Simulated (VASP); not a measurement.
# BN (P6_3/mmc) in VASP: single point with PBE+D3(BJ)

Aim: the single point of BN with PBE+D3(BJ).

Program: VASP 6.6.1. These are calculated values, not measurements. Logs are shortened: lines on timing, memory, paths and dates and some standing lists are left out, and cuts for length are marked.

### 1 The cell of the first run

The structure is hexagonal, space group P6_3/mmc (No. 194). The conventional cell has a = 2.506 Å, b = 2.506 Å, c = 6.616 Å, α = 90.00°, β = 90.00°, γ = 120.00°. Within 1.9 Å of B (site symmetry -6m2) lie 3 N at 1.45 Å. Within 1.9 Å of N (site symmetry -6m2) lie 3 B at 1.45 Å.

### 2 Single point, PBE+D3(BJ)

INCAR

```
SYSTEM = BN
  PREC = Accurate
  ENCUT = 600
  EDIFF = 1E-6
  ISMEAR = 0
  SIGMA = 0.01
  LREAL = .False.
  LASPH = .True.
  NELM = 120
  ALGO = Normal
  ISIF = 2
  LWAVE = .False.
  LCHARG = .False.
  GGA = PE
  IVDW = 12
  NBANDS = 16
  GGA_COMPAT = .False.
```

KPOINTS

```
regular mesh
0
Gamma
  12 12 4
  0 0 0
```

POSCAR

```
BN
1.0
    2.5064232484      0.0000000000      0.0000000000
   -1.2532116242      2.1706262058      0.0000000000
    0.0000000000      0.0000000000      6.6156304004
B N
2 2
Direct
    0.3333333333      0.6666666667      0.2500000000
    0.6666666667      0.3333333333      0.7500000000
    0.3333333333      0.6666666667      0.7500000000
    0.6666666667      0.3333333333      0.2500000000
```

Potentials or basis: VASP PAW PBE potentials, release 64 (B, N).

Run with:

```console
> cat potpaw_PBE.64/B/POTCAR potpaw_PBE.64/N/POTCAR > POTCAR
> mpirun -np 1 vasp_std > vasp.out
```

OUTCAR:

```text
SYSTEM = BN
   PREC = Accurate
   ENCUT = 600
   EDIFF = 1E-6
   ISMEAR = 0
   LREAL = .False.
   LASPH = .True.
   NELM = 120
   ISIF = 2
   GGA = PE
   IVDW = 12
 IVDW          = 12

 ion  position               nearest neighbor table
   1  0.333  0.667  0.250-   4 1.45   4 1.45   4 1.45
   2  0.667  0.333  0.750-   3 1.45   3 1.45   3 1.45
   3  0.333  0.667  0.750-   2 1.45   2 1.45   2 1.45
   4  0.667  0.333  0.250-   1 1.45   1 1.45   1 1.45

  LATTYP: Found a hexagonal cell.
 ALAT       =     2.5064232484
 C/A-ratio  =     2.6394705701

  Lattice vectors:

 A1 = (   2.5064232484,   0.0000000000,   0.0000000000)
 A2 = (  -1.2532116242,   2.1706262058,   0.0000000000)
 A3 = (   0.0000000000,   0.0000000000,   6.6156304004)

Analysis of symmetry for initial positions (statically):
=====================================================================
 Subroutine PRICEL returns:
 Original cell was already a primitive cell.

 Routine SETGRP: Setting up the symmetry group for a
 hexagonal supercell.

 Subroutine GETGRP returns: Found 24 space group operations
 (whereof 12 operations were pure point group operations)
 out of a pool of 24 trial point group operations.

The static configuration has the point symmetry D_3d.
 The point group associated with its full space group is D_6h.

Analysis of symmetry for dynamics (positions and initial velocities):
=====================================================================
 Subroutine PRICEL returns:
 Original cell was already a primitive cell.

 Routine SETGRP: Setting up the symmetry group for a
 hexagonal supercell.

 Subroutine GETGRP returns: Found 24 space group operations
 (whereof 12 operations were pure point group operations)
 out of a pool of 24 trial point group operations.

The dynamic configuration has the point symmetry D_3d.
 The point group associated with its full space group is D_6h.

 Subroutine INISYM returns: Found 24 space group operations
 (whereof 12 operations are pure point group operations),
 and found     1 'primitive' translations

----------------------------------------------------------------------------------------

                                     Primitive cell

  volume of cell :      35.9924

  direct lattice vectors                    reciprocal lattice vectors
     2.506423248  0.000000000  0.000000000     0.398974914  0.230348274  0.000000000
    -1.253211624  2.170626206  0.000000000     0.000000000  0.460696548  0.000000000
     0.000000000  0.000000000  6.615630400     0.000000000  0.000000000  0.151157175

  length of vectors
     2.506423248  2.506423248  6.615630400     0.460696548  0.460696548  0.151157175

  position of ions in fractional coordinates (direct lattice)
     0.333333333  0.666666667  0.250000000
     0.666666667  0.333333333  0.750000000
     0.333333333  0.666666667  0.750000000
     0.666666667  0.333333333  0.250000000

  ion indices of the primitive-cell ions
   primitive index   ion index
                 1           1
                 2           2
                 3           3
                 4           4

----------------------------------------------------------------------------------------

 KPOINTS: regular mesh

Automatic generation of k-mesh.
 Grid dimensions read from file:
 generate k-points for:   12   12    4

 Generating k-lattice:

  Cartesian coordinates                     Fractional coordinates (reciprocal lattice)
     0.033247910  0.019195689  0.000000000     0.083333333  0.000000000  0.000000000
     0.000000000  0.038391379  0.000000000     0.000000000  0.083333333  0.000000000
     0.000000000  0.000000000  0.037789294     0.000000000  0.000000000  0.250000000

  Length of vectors
     0.038391379  0.038391379  0.037789294

  Shift w.r.t. Gamma in fractional coordinates (k-lattice)
     0.000000000  0.000000000  0.000000000

 Subroutine IBZKPT returns following result:
 ===========================================

 Found     57 irreducible k-points:

 Following reciprocal coordinates:
            Coordinates               Weight
  0.000000  0.000000  0.000000      1.000000
  0.083333  0.000000  0.000000      6.000000
  0.166667  0.000000  0.000000      6.000000
  0.250000  0.000000  0.000000      6.000000
  0.333333  0.000000  0.000000      6.000000
  0.416667  0.000000  0.000000      6.000000
[... 16 lines left out ...]
  0.250000  0.000000  0.250000     12.000000
  0.333333  0.000000  0.250000     12.000000
 [... further k-points ...]
   k-points           NKPTS =     57   k-points in BZ     NKDIM =     57   number of bands    NBANDS=     16
   number of dos      NEDOS =    301   number of ions     NIONS =      4
   total plane-waves  NPLWV =  21600
   dimension x,y,z NGX =    20 NGY =   20 NGZ =   54
   dimension x,y,z NGXF=    40 NGYF=   40 NGZF=  108
   ions per type =               2   2
   NGX,Y,Z   is equivalent  to a cutoff of  13.27, 13.27, 13.57 a.u.
   NGXF,Y,Z  is equivalent  to a cutoff of  26.53, 26.53, 27.14 a.u.
 SYSTEM =  BN
   PREC   = accura    normal or accurate (medium, high low for compatibility)
   ISTART =      0    job   : 0-new  1-cont  2-samecut
   ICHARG =      2    charge: 1-file 2-atom 10-const
   ISPIN  =      1    spin polarized calculation?
   LNONCOLLINEAR =      F non collinear calculations
   LSORBIT =      F    spin-orbit coupling
   LASPH  =      T    aspherical Exc in radial PAW
   ENCUT  =  600.0 eV  44.10 Ry    6.64 a.u.   5.01  5.01 13.21*2*pi/ulx,y,z
   NELM   =    120;   NELMIN=  2; NELMDL= -5     # of ELM steps
   EDIFF  = 0.1E-05   stopping-criterion for ELM
   LREAL  =      F    real-space projection
   EDIFFG = 0.1E-04   stopping-criterion for IOM
   NSW    =      0    number of steps for IOM
   IBRION =     -1    ionic relax: 0-MD 1-quasi-New 2-CG
   NFREE  =      0    steps in history (QN), initial steepest desc. (CG)
   ISIF   =      2    stress and relaxation
   ISYM   =      2    0-nonsym 1-usesym 2-fastsym
   POTIM  = 0.5000    time-step for ionic-motion
   TEBEG  =    0.0;   TEEND  =   0.0 temperature during run
   PSTRESS=    0.0 pullay stress
   NELECT =      16.0000    total number of electrons
   NUPDOWN=      -1.0000    fix difference up-down
   EMIN   =  10.00;   EMAX   =-10.00  energy-range for DOS
   EFERMI =   0.00;   METHOD = LEGACY
   ISMEAR =     0;   SIGMA  =   0.01  broadening in eV -4-tet -1-fermi 0-gaus
   EFERMI_NEDOS =   21; number of points for ismear=-14 and -15
   IALGO  =     38    algorithm
   IMIX   =      4    mixing-type and parameters
     AMIX     =   0.40;   BMIX     =  1.00
     AMIX_MAG =   1.60;   BMIX_MAG =  1.00
  volume/ion in A,a.u.               =       9.00        60.72
  Fermi-wavevector in a.u.,A,eV,Ry     =   1.249428  2.361077 21.239654  1.561071
  Thomas-Fermi vector in A             =   2.383469
   LORBIT       =      0    0 simple, 1 ext, 2 COOP (PROOUT), +10 PAW based schemes
   GGA     = PE    functional components
   LHFCALC =     F    Hartree Fock is set to
   AEXX    =    0.0000 exact exchange contribution
   IVDW    =    12    specifies the selected vdW correction
   LEPSILON=     F    determine dielectric tensor
   LRPA    =     F    only Hartree local field effects (RPA)
 non-spin polarized calculation
 Gauss-broadening in eV      SIGMA  =   0.01
  energy-cutoff  :      600.00
  volume of cell :       35.99
 maximum number of plane-waves:      1224
 NGX is ok and might be reduce to    20

 number of electron      15.9999998 magnetization

 Free energy of the ion-electron system (eV)
  ---------------------------------------------------
  ext. energy  EPLUGINS =         0.00000000
  ---------------------------------------------------
  free energy    TOTEN  =       -35.15817927 eV

  energy without entropy =      -35.15817927  energy(sigma->0) =      -35.15817927

 E-fermi :   2.4255     XC(G=0): -10.0889

 val. band max:        2.2898997329   @ k =   0.3333   0.3333   0.5000
 cond. band min:       6.5566368795   @ k =   0.5000   0.0000   0.0000
 fundamental gap:      4.2667371466
 Fermi energy:         2.4255146762

 k-point     1 :       0.0000    0.0000    0.0000
  band No.  band energies     occupation
      1     -15.4951      2.00000
      2     -15.1923      2.00000
      3      -3.9254      2.00000
      4      -1.7591      2.00000
      5       0.9565      2.00000
      6       0.9565      2.00000
[... 8 lines left out ...]
     15      14.4927      0.00000
     16      15.2877      0.00000

 k-point     2 :       0.0833    0.0000    0.0000
  band No.  band energies     occupation
      1     -15.3594      2.00000
      2     -15.0612      2.00000
      3      -3.7391      2.00000
      4      -1.5923      2.00000
      5       0.3986      2.00000
      6       0.4331      2.00000
[... 8 lines left out ...]
     15      14.7816      0.00000
     16      14.9818      0.00000

 k-point     3 :       0.1667    0.0000    0.0000
  band No.  band energies     occupation
      1     -14.9594      2.00000
      2     -14.6755      2.00000
      3      -3.1871      2.00000
      4      -1.1020      2.00000
      5      -1.0159      2.00000
      6      -0.9738      2.00000
[... 8 lines left out ...]
     15      16.1110      0.00000
     16      16.1312      0.00000

 k-point     4 :       0.2500    0.0000    0.0000
  band No.  band energies     occupation
      1     -14.3217      2.00000
      2     -14.0632      2.00000
      3      -2.8121      2.00000
      4      -2.7481      2.00000
      5      -2.2941      2.00000
      6      -0.6676      2.00000
[... 8 lines left out ...]
     15      17.6995      0.00000
     16      18.2803      0.00000

 k-point     5 :       0.3333    0.0000    0.0000
  band No.  band energies     occupation
      1     -13.5129      2.00000
      2     -13.2954      2.00000
      3      -4.5997      2.00000
      4      -4.5153      2.00000
      5      -1.2954      2.00000
      6      -1.2311      2.00000
[... 8 lines left out ...]
     15      18.0004      0.00000
     16      20.8044      0.00000

 k-point     6 :       0.4167    0.0000    0.0000
  band No.  band energies     occupation
      1     -12.7038      2.00000
      2     -12.5556      2.00000
      3      -6.0217      2.00000
      4      -5.9367      2.00000
      5      -1.7067      2.00000
      6      -1.6397      2.00000
[... 8 lines left out ...]
     15      17.5469      0.00000
     16      21.3597      0.00000
[... 267 lines left out ...]
 k-point    21 :       0.0833    0.0000    0.2500
  band No.  band energies     occupation
      1     -15.3181      2.00000
      2     -15.1074      2.00000
      3      -3.4781      2.00000
      4      -1.9823      2.00000
      5       0.4053      2.00000
      6       0.4312      2.00000
[... 8 lines left out ...]
     15      14.8158      0.00000
     16      14.9616      0.00000

 k-point    22 :       0.1667    0.0000    0.2500
  band No.  band energies     occupation
      1     -14.9200      2.00000
      2     -14.7194      2.00000
      3      -2.9354      2.00000
      4      -1.4999      2.00000
      5      -1.0030      2.00000
      6      -0.9539      2.00000
[... 8 lines left out ...]
     15      16.0293      0.00000
     16      16.1131      0.00000

 k-point    23 :       0.2500    0.0000    0.2500
  band No.  band energies     occupation
      1     -14.2856      2.00000
      2     -14.1029      2.00000
      3      -2.8181      2.00000
      4      -2.7647      2.00000
      5      -2.0321      2.00000
      6      -0.6640      2.00000
[... 8 lines left out ...]
     15      18.2958      0.00000
     16      18.3782      0.00000

 k-point    24 :       0.3333    0.0000    0.2500
  band No.  band energies     occupation
      1     -13.4823      2.00000
      2     -13.3285      2.00000
      3      -4.5912      2.00000
      4      -4.5309      2.00000
      5      -1.2860      2.00000
      6      -1.2406      2.00000
[... 8 lines left out ...]
     15      19.0798      0.00000
     16      20.8180      0.00000

 [... further k-points ...]

------------------------ aborting loop because EDIFF is reached ----------------------------------------

 Edisp (eV)   -0.56606

 E8    (eV) :    -0.1658

  FORCE on cell =-STRESS in cart. coord.  units (eV):
  Direction    XX          YY          ZZ          XY          YZ          ZX
  --------------------------------------------------------------------------------------
  -------------------------------------------------------------------------------------
  Total      -0.00418    -0.00418    -0.05461     0.00000    -0.00000     0.00000
  in kB      -0.18628    -0.18628    -2.43108     0.00000    -0.00000     0.00000
  external pressure =       -0.93 kB  Pullay stress =        0.00 kB

 VOLUME and BASIS-vectors are now :
 -----------------------------------------------------------------------------
  energy-cutoff  :      600.00
  volume of cell :       35.99
      direct lattice vectors                 reciprocal lattice vectors
     2.506423248  0.000000000  0.000000000     0.398974914  0.230348274  0.000000000
    -1.253211624  2.170626206  0.000000000     0.000000000  0.460696548  0.000000000
     0.000000000  0.000000000  6.615630400     0.000000000  0.000000000  0.151157175

 POSITION                                       TOTAL-FORCE (eV/Angst)
 -----------------------------------------------------------------------------------
     -0.00000      1.44708      1.65391        -0.000000      0.000000      0.000000
      1.25321      0.72354      4.96172        -0.000000      0.000000      0.000000
     -0.00000      1.44708      4.96172        -0.000000      0.000000      0.000000
      1.25321      0.72354      1.65391         0.000000     -0.000000     -0.000000
 -----------------------------------------------------------------------------------
    total drift:                               -0.000000      0.000000      0.000000

  FREE ENERGIE OF THE ION-ELECTRON SYSTEM (eV)
  ---------------------------------------------------
  free  energy   TOTEN  =       -35.7242348288 eV

  energy  without entropy=      -35.7242348288  energy(sigma->0) =      -35.72423483
```

Run time: 32 s. Hardware: 1 thread of Intel Xeon 8481C, shared host; peak memory 0.18 GiB.

What came out:

- Free energy: -35.7242 eV
- Pressure: -0.1 GPa
- Band gap on the k mesh: 4.27 eV (least direct gap 4.63 eV)
- Dispersion energy per atom: -0.142 eV

Stress tensor (GPa, compression positive):
```
-0.02  0.00  0.00
 0.00 -0.02  0.00
 0.00  0.00 -0.24
```

Levels at points of the mesh, in eV from the valence-band top:
| k point | band 5 | band 6 | band 7 | band 8 | band 9 | band 10 | band 11 | band 12 |
| --- | --- | --- | --- | --- | --- | --- | --- | --- |
| (0.00, 0.00, 0.00) | -1.33 | -1.33 | -1.29 | -1.29 | 5.29 | 10.35 | 11.52 | 11.52 |
| (0.50, 0.00, 0.00) | -4.14 | -4.07 | -1.45 | -0.42 | 4.27 | 5.66 | 9.51 | 9.92 |
| (0.00, 0.00, 0.50) | -1.31 | -1.31 | -1.31 | -1.31 | 7.67 | 7.67 | 11.59 | 11.59 |
| (0.50, 0.00, 0.50) | -4.11 | -4.11 | -0.91 | -0.91 | 4.73 | 4.73 | 9.89 | 9.89 |

A k mesh can miss the band edges. PBE gaps usually lie below the measured ones, often by a third to a half.
